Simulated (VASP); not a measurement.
Here is a VASP 6.6.1 calculation.

File INCAR:

```
PREC     = Accurate       # precision mode
ENCUT    = 600            # plane-wave cutoff, eV
EDIFF    = 1E-7           # SCF threshold, eV
ISMEAR   = 0              # smearing method
SIGMA    = 0.1            # smearing width, eV
LREAL    = False          # projectors in reciprocal space
LASPH    = True           # aspherical terms in the spheres
NELM     = 120            # most SCF steps
ALGO     = Normal         # electronic algorithm
ISIF     = 3              # what is computed and relaxed
LWAVE    = False          # write WAVECAR
LCHARG   = False          # write CHGCAR
GGA      = CA             # functional
IBRION   = 2              # ionic algorithm
NSW      = 80             # ionic steps
EDIFFG   = -0.01          # ionic threshold
GGA_COMPAT= False        
NELMIN   = 4
```

Contents of KPOINTS:

```
regular mesh
0
Gamma
  5 5 5
```

File POSCAR:

```
CaMg
1.0
    0.0000000000      3.6241325593      3.6241325593
    3.6241325593      0.0000000000      3.6241325593
    3.6241325593      3.6241325593      0.0000000000
Ca Mg
1 1
Direct
    0.0000000000      0.0000000000      0.0000000000
    0.2500000000      0.2500000000      0.2500000000
```

Potentials or basis: VASP PAW LDA potentials, release 64 (Ca_sv, Mg).

The run is started by

```sh
$ cat potpaw_LDA.64/Ca_sv/POTCAR potpaw_LDA.64/Mg/POTCAR > POTCAR
$ mpirun -np 1 vasp_std > vasp.out
```

**Question.** Estimate the band gap on the k mesh.

**Answer.** Zero (bands 6 and 7 overlap by 0.84 eV).

Final structure:
```
CELL_PARAMETERS angstrom
0.00000 3.62413 3.62413
3.62413 0.00000 3.62413
3.62413 3.62413 0.00000
ATOMIC_POSITIONS crystal
Ca 0.00000 0.00000 0.00000
Mg 0.25000 0.25000 0.25000
```

Caveat: the relaxation stopped at its first step, so nothing moved.

Time and hardware: the LDA cell relaxation behind this (2 atoms in its input) took 11 s of wall time on one MPI rank of Intel Xeon 8481C. The host was shared, so the time is rough.
